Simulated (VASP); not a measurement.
# SnO2 (Fm-3m) in VASP: a series of runs, part 2 of 2

VASP 6.6.1. The steps go on from the part before.

### 4 Single point, PBEsol

This run uses another cell than the first one, of 10.96 Å³/atom.

INCAR reads:

```
PREC = Accurate
ENCUT = 520
EDIFF = 1E-6
ISMEAR = 0
SIGMA = 0.05
LREAL = False
LASPH = True
NELM = 80
ALGO = Normal
ISIF = 2
LWAVE = False
LCHARG = True
GGA = PS
LELF = True
LVHAR = True
NBANDS = 20
```

KPOINTS reads:

```
regular mesh
0
Gamma
  10 10 10
```

POSCAR reads:

```
SnO2
1.0
    0.0000000000      2.5425519447      2.5425519447
    2.5425519447      0.0000000000      2.5425519447
    2.5425519447      2.5425519447      0.0000000000
Sn O
1 2
Direct
    0.0000000000      0.0000000000      0.0000000000
    0.2500000000      0.2500000000      0.2500000000
    0.7500000000      0.7500000000      0.7500000000
```

Potentials or basis: VASP PAW PBE potentials, release 64 (Sn_d, O).

The run is started by

```bash
$ cat potpaw_PBE.64/Sn_d/POTCAR potpaw_PBE.64/O/POTCAR > POTCAR
$ mpirun -np 1 vasp_std > vasp.out
```

OUTCAR:

```text
PREC = Accurate
   ENCUT = 520
   EDIFF = 1E-6
   ISMEAR = 0
   LREAL = False
   LASPH = True
   NELM = 80
   ISIF = 2
   GGA = PS

 ion  position               nearest neighbor table
   1  0.000  0.000  0.000-   2 2.20   3 2.20   3 2.20   3 2.20   3 2.20   2 2.20   2 2.20   2 2.20

   2  0.250  0.250  0.250-   1 2.20   1 2.20   1 2.20   1 2.20
   3  0.750  0.750  0.750-   1 2.20   1 2.20   1 2.20   1 2.20

  LATTYP: Found a face centered cubic cell.
 ALAT       =     5.0851038894

  Lattice vectors:

 A1 = (   0.0000000000,   2.5425519447,   2.5425519447)
 A2 = (   2.5425519447,   0.0000000000,   2.5425519447)
 A3 = (   2.5425519447,   2.5425519447,   0.0000000000)

Analysis of symmetry for initial positions (statically):
=====================================================================
 Subroutine PRICEL returns:
 Original cell was already a primitive cell.

 Routine SETGRP: Setting up the symmetry group for a
 face centered cubic supercell.

 Subroutine GETGRP returns: Found 48 space group operations
 (whereof 48 operations were pure point group operations)
 out of a pool of 48 trial point group operations.

The static configuration has the point symmetry O_h .

Analysis of symmetry for dynamics (positions and initial velocities):
=====================================================================
 Subroutine PRICEL returns:
 Original cell was already a primitive cell.

 Routine SETGRP: Setting up the symmetry group for a
 face centered cubic supercell.

 Subroutine GETGRP returns: Found 48 space group operations
 (whereof 48 operations were pure point group operations)
 out of a pool of 48 trial point group operations.

The dynamic configuration has the point symmetry O_h .

 Subroutine INISYM returns: Found 48 space group operations
 (whereof 48 operations are pure point group operations),
 and found     1 'primitive' translations

----------------------------------------------------------------------------------------

                                     Primitive cell

  volume of cell :      32.8730

  direct lattice vectors                    reciprocal lattice vectors
     0.000000000  2.542551945  2.542551945    -0.196652816  0.196652816  0.196652816
     2.542551945  0.000000000  2.542551945     0.196652816 -0.196652816  0.196652816
     2.542551945  2.542551945  0.000000000     0.196652816  0.196652816 -0.196652816

  length of vectors
     3.595711443  3.595711443  3.595711443     0.340612669  0.340612669  0.340612669

  position of ions in fractional coordinates (direct lattice)
     0.000000000  0.000000000  0.000000000
     0.250000000  0.250000000  0.250000000
     0.750000000  0.750000000  0.750000000

  ion indices of the primitive-cell ions
   primitive index   ion index
                 1           1
                 2           2
                 3           3

----------------------------------------------------------------------------------------

 KPOINTS: regular mesh

Automatic generation of k-mesh.
 Grid dimensions read from file:
 generate k-points for:   10   10   10

 Generating k-lattice:

  Cartesian coordinates                     Fractional coordinates (reciprocal lattice)
    -0.019665282  0.019665282  0.019665282     0.100000000  0.000000000  0.000000000
     0.019665282 -0.019665282  0.019665282     0.000000000  0.100000000  0.000000000
     0.019665282  0.019665282 -0.019665282     0.000000000  0.000000000  0.100000000

  Length of vectors
     0.034061267  0.034061267  0.034061267

  Shift w.r.t. Gamma in fractional coordinates (k-lattice)
     0.000000000  0.000000000  0.000000000

 Subroutine IBZKPT returns following result:
 ===========================================

 Found     47 irreducible k-points:

 Following reciprocal coordinates:
            Coordinates               Weight
  0.000000  0.000000  0.000000      1.000000
  0.100000  0.000000  0.000000      8.000000
  0.200000  0.000000  0.000000      8.000000
  0.300000  0.000000  0.000000      8.000000
  0.400000  0.000000  0.000000      8.000000
  0.500000  0.000000  0.000000      4.000000
[... 16 lines left out ...]
  0.300000  0.300000  0.000000      6.000000
  0.400000  0.300000  0.000000     24.000000
 [... further k-points ...]
   k-points           NKPTS =     47   k-points in BZ     NKDIM =     47   number of bands    NBANDS=     20
   number of dos      NEDOS =    301   number of ions     NIONS =      3
   total plane-waves  NPLWV =  21952
   dimension x,y,z NGX =    28 NGY =   28 NGZ =   28
   dimension x,y,z NGXF=    56 NGYF=   56 NGZF=   56
   ions per type =               1   2
   NGX,Y,Z   is equivalent  to a cutoff of  12.95, 12.95, 12.95 a.u.
   NGXF,Y,Z  is equivalent  to a cutoff of  25.89, 25.89, 25.89 a.u.
 SYSTEM =  unknown system
   PREC   = accura    normal or accurate (medium, high low for compatibility)
   ISTART =      0    job   : 0-new  1-cont  2-samecut
   ICHARG =      2    charge: 1-file 2-atom 10-const
   ISPIN  =      1    spin polarized calculation?
   LNONCOLLINEAR =      F non collinear calculations
   LSORBIT =      F    spin-orbit coupling
   LASPH  =      T    aspherical Exc in radial PAW
   ENCUT  =  520.0 eV  38.22 Ry    6.18 a.u.   6.69  6.69  6.69*2*pi/ulx,y,z
   NELM   =     80;   NELMIN=  2; NELMDL= -5     # of ELM steps
   EDIFF  = 0.1E-05   stopping-criterion for ELM
   LREAL  =      F    real-space projection
   EDIFFG = 0.1E-04   stopping-criterion for IOM
   NSW    =      0    number of steps for IOM
   IBRION =     -1    ionic relax: 0-MD 1-quasi-New 2-CG
   NFREE  =      0    steps in history (QN), initial steepest desc. (CG)
   ISIF   =      2    stress and relaxation
   ISYM   =      2    0-nonsym 1-usesym 2-fastsym
   POTIM  = 0.5000    time-step for ionic-motion
   TEBEG  =    0.0;   TEEND  =   0.0 temperature during run
   PSTRESS=    0.0 pullay stress
   NELECT =      26.0000    total number of electrons
   NUPDOWN=      -1.0000    fix difference up-down
   EMIN   =  10.00;   EMAX   =-10.00  energy-range for DOS
   EFERMI =   0.00;   METHOD = LEGACY
   ISMEAR =     0;   SIGMA  =   0.05  broadening in eV -4-tet -1-fermi 0-gaus
   EFERMI_NEDOS =   21; number of points for ismear=-14 and -15
   IALGO  =     38    algorithm
   IMIX   =      4    mixing-type and parameters
     AMIX     =   0.40;   BMIX     =  1.00
     AMIX_MAG =   1.60;   BMIX_MAG =  1.00
  volume/ion in A,a.u.               =      10.96        73.95
  Fermi-wavevector in a.u.,A,eV,Ry     =   1.513978  2.861003 31.186297  2.292128
  Thomas-Fermi vector in A             =   2.623697
   LORBIT       =      0    0 simple, 1 ext, 2 COOP (PROOUT), +10 PAW based schemes
   GGA     = PS    functional components
   LHFCALC =     F    Hartree Fock is set to
   AEXX    =    0.0000 exact exchange contribution
   IVDW    =     0    specifies the selected vdW correction
   LEPSILON=     F    determine dielectric tensor
   LRPA    =     F    only Hartree local field effects (RPA)
 non-spin polarized calculation
 Gauss-broadening in eV      SIGMA  =   0.05
  energy-cutoff  :      520.00
  volume of cell :       32.87
 maximum number of plane-waves:       903
   NGX = 13   NGY = 13   NGZ = 13

 number of electron      25.9999984 magnetization

 Free energy of the ion-electron system (eV)
  ---------------------------------------------------
  ext. energy  EPLUGINS =         0.00000000
  ---------------------------------------------------
  free energy    TOTEN  =       -19.17519182 eV

  energy without entropy =      -19.17513188  energy(sigma->0) =      -19.17516185

 E-fermi :   7.8116     XC(G=0): -12.1421

 val. band max:        7.7377543911   @ k =  -0.3000   0.5000   0.2000
 cond. band min:       7.8385331599   @ k =   0.0000   0.0000   0.0000
 fundamental gap:      0.1007787688
 Fermi energy:         7.8115782373

 k-point     1 :       0.0000    0.0000    0.0000
  band No.  band energies     occupation
      1     -12.7071      2.00000
      2     -12.7071      2.00000
      3     -12.7071      2.00000
      4     -12.5493      2.00000
      5     -12.5493      2.00000
      6     -11.8685      2.00000
[... 12 lines left out ...]
     19      22.8288      0.00000
[... 513 lines left out ...]
      4     -12.5787      2.00000
      5     -12.5114      2.00000
      6     -10.4224      2.00000
[... 12 lines left out ...]
     19      24.1898      0.00000
     20      26.6518      0.00000

 [... further k-points ...]

------------------------ aborting loop because EDIFF is reached ----------------------------------------

  FORCE on cell =-STRESS in cart. coord.  units (eV):
  Direction    XX          YY          ZZ          XY          YZ          ZX
  --------------------------------------------------------------------------------------
  -------------------------------------------------------------------------------------
  Total        0.0911922      0.0911922      0.0911922      0.0000000     -0.0000000      0.0000000
  in kB        4.4445596      4.4445596      4.4445596      0.0000000     -0.0000000      0.0000000
  external PRESSURE =       4.4445596 kB  Pullay stress =       0.0000000 kB

 VOLUME and BASIS-vectors are now :
 -----------------------------------------------------------------------------
  energy-cutoff  :      520.00
  volume of cell :       32.87
      direct lattice vectors                 reciprocal lattice vectors
     0.000000000  2.542551945  2.542551945    -0.196652816  0.196652816  0.196652816
     2.542551945  0.000000000  2.542551945     0.196652816 -0.196652816  0.196652816
     2.542551945  2.542551945  0.000000000     0.196652816  0.196652816 -0.196652816

 POSITION                                       TOTAL-FORCE (eV/Angst)
 -----------------------------------------------------------------------------------
      0.00000      0.00000      0.00000        -0.000000     -0.000000     -0.000000
      1.27128      1.27128      1.27128         0.000000     -0.000000      0.000000
      3.81383      3.81383      3.81383        -0.000000      0.000000     -0.000000
 -----------------------------------------------------------------------------------
    total drift:                               -0.000000     -0.000000      0.000000

  FREE ENERGIE OF THE ION-ELECTRON SYSTEM (eV)
  ---------------------------------------------------
  free  energy   TOTEN  =       -19.1751918227 eV

  energy  without entropy=      -19.1751318802  energy(sigma->0) =      -19.17516185
```

OSZICAR:

```text
N       E                     dE             d eps       ncg     rms          rms(c)
DAV:   1     0.228791907704E+03    0.22879E+03   -0.13693E+04  2044   0.205E+03
DAV:   2     0.113290972967E+01   -0.22766E+03   -0.21688E+03  2080   0.480E+02
DAV:   3    -0.213894143410E+02   -0.22522E+02   -0.22311E+02  2180   0.129E+02
DAV:   4    -0.219699197613E+02   -0.58051E+00   -0.58007E+00  2064   0.214E+01
DAV:   5    -0.219832073241E+02   -0.13288E-01   -0.13286E-01  2348   0.335E+00    0.101E+01
DAV:   6    -0.192013571624E+02    0.27819E+01   -0.95215E+00  2908   0.550E+01    0.385E+00
DAV:   7    -0.192013610518E+02   -0.38894E-05   -0.56910E-01  2048   0.534E+00    0.190E+00
DAV:   8    -0.191773981889E+02    0.23963E-01   -0.65496E-02  2108   0.233E+00    0.341E-01
DAV:   9    -0.191748784817E+02    0.25197E-02   -0.98254E-03  2960   0.149E+00    0.746E-02
DAV:  10    -0.191751914959E+02   -0.31301E-03   -0.10466E-03  2100   0.420E-01    0.207E-02
DAV:  11    -0.191751913682E+02    0.12772E-06   -0.60935E-05  2480   0.146E-01    0.149E-02
DAV:  12    -0.191751918227E+02   -0.45452E-06   -0.86503E-06  2368   0.274E-02
   1 F= -.19175192E+02 E0= -.19175162E+02  d E =-.599425E-04
```

It took 28 s on 1 thread of Intel Xeon Platinum 8559C (Emerald Rapids), shared host; peak memory 0.17 GiB.

What came out:

```yaml
Free_energy: -19.1752 eV
Pressure: 0.4 GPa
Band_gap_on_the_k_mesh: 0.10 eV (least direct gap 1.49 eV)
```

Levels at points of the mesh, in eV from the valence-band top:
```tsv
k point	band 11	band 12	band 13	band 14	band 15	band 16
(0.00, 0.00, 0.00)	-1.39	-1.39	-1.39	0.10	6.93	6.93
(0.50, 0.00, 0.00)	-3.43	-2.13	-2.13	4.77	7.84	10.23
(0.50, 0.50, 0.00)	-0.19	-0.19	-0.11	3.12	7.04	9.69
```

Caveat: semilocal functionals underestimate gaps, and a narrow one can read as zero; the PAW data sets were made with another functional, which shifts forces and pressure a little; spin-orbit coupling is left out, which moves the levels of the heavy elements. A k mesh can miss the band edges.

### 5 Summary

```csv
cell,gap on the mesh (eV),pressure (GPa)
"a = 3.547 Å, angles 60.0°, 3 atoms",0.51,10.0
"a = 3.572 Å, angles 60.0°, 3 atoms",0.30,5.0
"a = 3.596 Å, angles 60.0°, 3 atoms",0.10,0.4
```

Alike in all rows: task single point; level PBEsol; potentials or basis VASP PAW PBE potentials, release 64 (Sn_d, O); no spin polarisation; k mesh 10 × 10 × 10; cutoff (eV) 520; smearing gaussian 0.05 eV.

Caveats: semilocal functionals underestimate gaps, and a narrow one can read as zero; the PAW data sets were made with another functional, which shifts forces and pressure a little; spin-orbit coupling is left out, which moves the levels of the heavy elements; the cell stands under pressure (at least some runs).

Total energies depend on the potentials used, so only differences within one code and one set of settings carry meaning.
